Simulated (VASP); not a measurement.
Here is a VASP 6.6.1 calculation.

The input INCAR:

```
ALGO     = Normal         # electronic algorithm
EDIFF    = 1E-7           # SCF threshold, eV
EDIFFG   = -0.01          # ionic threshold
ENCUT    = 500            # plane-wave cutoff, eV
GGA      = PE             # functional
GGA_COMPAT= F            
IBRION   = 2              # ionic algorithm
ISIF     = 3              # what is computed and relaxed
ISMEAR   = -1             # smearing method
LASPH    = T              # aspherical terms in the spheres
LCHARG   = F              # write CHGCAR
LREAL    = F              # projectors in reciprocal space
LWAVE    = F              # write WAVECAR
NELM     = 120            # most SCF steps
NELMIN   = 4            
NSW      = 80             # ionic steps
PREC     = Accurate       # precision mode
SIGMA    = 0.1            # smearing width, eV
```

File KPOINTS:

```
k-points
0
Gamma
  4 4 4
```

The input POSCAR:

```
Na3Al
1.0
    4.8300000000      0.0000000000      0.0000000000
    0.0000000000      4.8300000000      0.0000000000
    0.0000000000      0.0000000000      4.8300000000
Al Na
1 3
Direct
    0.0000000000      0.0000000000      0.0000000000
    0.0000000000      0.5000000000      0.5000000000
    0.5000000000      0.0000000000      0.5000000000
    0.5000000000      0.5000000000      0.0000000000
```

Potentials or basis: VASP PAW PBE potentials, release 64 (Al, Na_pv).

Run with:

```bash
$ cat potpaw_PBE.64/Al/POTCAR potpaw_PBE.64/Na_pv/POTCAR > POTCAR
$ mpirun -np 1 vasp_std > vasp.out
```

**Question.** What does it give for the band gap on the k mesh?

**Answer.** Zero (bands 12 and 13 overlap by 1.92 eV).

**Question.** Estimate the relaxed volume.

**Answer.** 28.71 Å³/atom.

**Question.** Estimate the space group after relaxing (to 0.1 Å).

**Answer.** Pm-3m (No. 221).

Step by step:
| step | energy change (eV) | largest force (eV/Å) | pressure (GPa) | volume (Å³) |
| --- | --- | --- | --- | --- |
| 1 | 0.0000 | 0.0000 | 0.30 | 112.68 |
| 2 | -0.0013 | 0.0000 | 0.18 | 113.53 |
| 3 | -0.0020 | 0.0000 | 0.01 | 114.82 |

The PBE cell relaxation behind this (4 atoms in its input) took 34 s of wall time on one MPI rank of Intel Xeon 8481C. The host was shared, so the time is rough.
